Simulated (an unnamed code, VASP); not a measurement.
## MnPt2: VASP beside the unnamed code

```
CELL_PARAMETERS angstrom
2.85840 0.00000 0.00000
-1.42920 2.47545 0.00000
0.00000 0.00000 6.53250
ATOMIC_POSITIONS crystal
Pt 0.66667 0.33333 0.31621
Pt 0.33333 0.66667 0.68379
Mn 0.00000 0.00000 0.00000
```

Alike in both runs: task single point; functional PBE; k mesh 11 × 11 × 4; occupations gaussian, width 0.015 eV; collinear spin.

|  | VASP | unnamed code |
| --- | --- | --- |
| version | VASP 6.6.1 | unnamed code |
| potentials or method | VASP PAW PBE potentials, release 64 (Pt, Mn_pv) | unnamed-code PAW |
| plane-wave cutoff (eV) | 520 | 420 |
| valence electrons in the cell | 33 | 51 |

The unnamed code gave:

```
gap on the k mesh at the Fermi level (eV)                     : none
pressure (GPa)                                                : -0.2
traceless stress, the component that is largest in VASP (GPa) : 1.84
rms of the force components (eV/Å)                            : 0.014
net moment per atom (μB)                                      : 1.54
size of the moment on the site where the two differ most (μB) : 3.77
```

Task: What did VASP give for the same quantities?

Result: gap on the k mesh at the Fermi level (eV): none; pressure (GPa): -0.4; traceless stress, the component that is largest in VASP (GPa): 1.89; rms of the force components (eV/Å): 0.018; net moment per atom (μB): 1.54; size of the moment on the site where the two differ most (μB): 3.79.

Site moments also hang on the region over which each program counts them. Atom by atom the forces differ by 0.004 eV/Å (rms over components). A gap of «none» marks a metal or a gap that the smearing closes. VASP's potentials hold 33 valence electrons a cell and the unnamed code's 51, so a difference there can come from the potentials and not from the codes.

Spin-orbit coupling is off throughout.

Run times:

|  | VASP | unnamed code |
| --- | --- | --- |
| wall time | not given | 15 s |
| run on | 1 core | 2 threads |
| processor | virtual AMD Turin | Arm Neoverse N1 |
| launch command | `mpirun -np 1 vasp_std > vasp.out` | `dft run input.yaml --threads 2 --pin off --max-ram 5632MiB --backend cpu --events-out ev --progress --plain --runs-dir out` |

Each time is that of a single run on a shared host, so it is rough. A time includes anything else that the run computed. The unnamed code was a development build.
